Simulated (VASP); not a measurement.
Wanted: the native input for a VASP 6.6.1 run.

| Quantity | Value |
| --- | --- |
| Task | single point |
| Functional | PBE |
| Potentials or basis | VASP PAW PBE potentials, release 64 (P) |
| Cutoff | 520 eV |
| k mesh | 9 × 9 × 7 |
| Occupations | fermi-dirac, width 0.05 eV |
| Spin | no spin polarisation |
| Dipole correction | no |
| Further INCAR settings | ALGO = Normal; EDIFF = 1e-06; NBANDS = 18 |

The structure of P lies in POSCAR:

```
P
1.0
    1.6601582724     -5.6150920368      0.0000000000
    1.6601582724      5.6150920368      0.0000000000
    0.0000000000      0.0000000000      4.5441911093
P
4
Direct
    0.0944674488      0.9055325512      0.9141610962
    0.5944674488      0.4055325512      0.5858389038
    0.9055325512      0.0944674488      0.0858389038
    0.4055325512      0.5944674488      0.4141610962
```

The input as run:

INCAR

```
PREC = Accurate
ENCUT = 520
EDIFF = 1E-6
ISMEAR = -1
SIGMA = 0.05
LREAL = False
LASPH = True
NELM = 60
ALGO = Normal
ISIF = 2
LWAVE = False
LCHARG = False
GGA = PE
NBANDS = 18
```

KPOINTS

```
Automatic mesh
0
Gamma
  9 9 7
```

Potentials or basis: VASP PAW PBE potentials, release 64 (P).

Run with:

```sh
$ cat potpaw_PBE.64/P/POTCAR > POTCAR
$ mpirun -np 1 vasp_std > vasp.out
```

It gave:

* Pressure: -0.4 GPa
* Largest force: 0.055 eV/Å
* Band gap on the k mesh: 0.24 eV

It took 4.6 min on 1 thread of Intel Xeon 8259CL (shared host), peak memory 0.32 GiB.
